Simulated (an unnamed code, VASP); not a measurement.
**Si8N: VASP beside the unnamed code**

File INCAR:

```
  PREC = Accurate
  ENCUT = 520
  EDIFF = 1E-6
  ISMEAR = 0
  SIGMA = 0.15
  LREAL = F
  LASPH = T
  NELM = 120
  ALGO = Normal
  ISIF = 2
  LWAVE = F
  LCHARG = T
  LELF = T
  LVHAR = T
  NBANDS = 28
  GGA_COMPAT = F
```

KPOINTS

```
Automatic mesh
0
Gamma
  6 6 6
```

File POSCAR:

```
Si8N
1.0
    4.6579848274      2.6892887940      1.8598059153
   -4.6579848274      2.6892887940      1.8598059153
    0.0000000000     -5.3785775880      1.8598059153
Si N
8 1
Direct
    0.0230623328      0.7214165780      0.5253456073
    0.9769376672      0.2785834220      0.4746543927
    0.7155045384      0.7155045384      0.7155045384
    0.2785834220      0.4746543927      0.9769376672
    0.4746543927      0.9769376672      0.2785834220
    0.7214165780      0.5253456073      0.0230623328
    0.2844954616      0.2844954616      0.2844954616
    0.5253456073      0.0230623328      0.7214165780
    0.5214165780      0.3253456073     -0.3769376672
```

Input for the unnamed code:

```yaml
crystal:
  lattice:
    - [4.6579848274, 2.689288794, 1.8598059153]
    - [-4.6579848274, 2.689288794, 1.8598059153]
    - [0.0, -5.378577588, 1.8598059153]
  atoms:
    - { symbol: Si, position: [0.0230623328, 0.721416578, 0.5253456073] }
    - { symbol: Si, position: [0.9769376672, 0.278583422, 0.4746543927] }
    - { symbol: Si, position: [0.7155045384, 0.7155045384, 0.7155045384] }
    - { symbol: Si, position: [0.278583422, 0.4746543927, 0.9769376672] }
    - { symbol: Si, position: [0.4746543927, 0.9769376672, 0.278583422] }
    - { symbol: Si, position: [0.721416578, 0.5253456073, 0.0230623328] }
    - { symbol: Si, position: [0.2844954616, 0.2844954616, 0.2844954616] }
    - { symbol: Si, position: [0.5253456073, 0.0230623328, 0.721416578] }
    - { symbol: "N", position: [0.521416578, 0.3253456073, -0.3769376672] }
basis:
  ecutwfc: 420
kpoints:
  mp_grid: { grid: [6, 6, 6] }
hamiltonian:
  xc: lda
  pseudopotentials: { kind: paw, paw: { folder: soft_1 } }
scf:
  occupations: { method: gaussian, width: 0.15 }
output:
  forces: true
  stress: true
  eigenvalues: true
```

Alike in both runs: task single point; functional LDA; k mesh 6 × 6 × 6; occupations gaussian, width 0.15 eV; no spin polarisation.

|  | VASP | unnamed code |
| --- | --- | --- |
| version | VASP 6.6.1 | unnamed code |
| potentials or method | VASP PAW LDA potentials, release 64 (Si, N) | scalar-relativistic, plane waves, PAW |
| plane-wave cutoff (eV) | 520 | 420 |
| valence electrons in the cell | 37 | 37 |

The unnamed code gave:

* gap on the k mesh at the Fermi level (eV): none
* pressure (GPa): 5.8
* traceless stress, the component that is largest in VASP (GPa): -2.34
* rms of the force components (eV/Å): 0.536

Problem. Estimate VASP's values.

Solution. gap on the k mesh at the Fermi level (eV): none; pressure (GPa): 5.9; traceless stress, the component that is largest in VASP (GPa): -2.36; rms of the force components (eV/Å): 0.539.

The unnamed code warns that its potentials were made for another functional, while VASP's fit it. LDA's correlation is that of Perdew and Zunger in VASP and of Perdew and Wang (1992) in the unnamed code. Atom by atom the forces differ by 0.008 eV/Å (rms over components). A gap of «none» marks a metal or a gap that the smearing closes.

Time and hardware:

- unnamed code: 9.7 s of wall time on 4 threads of an Arm Neoverse V2, started by `dft run input.yaml --threads 4 --pin off --max-ram 8192MiB --backend cpu --events-out ev --progress --plain --runs-dir out`.

Each time is that of a single run on a host shared with other jobs, which can slow it. A time includes anything else that the run computed. The unnamed code was a development build. These times show the scale of the cost.
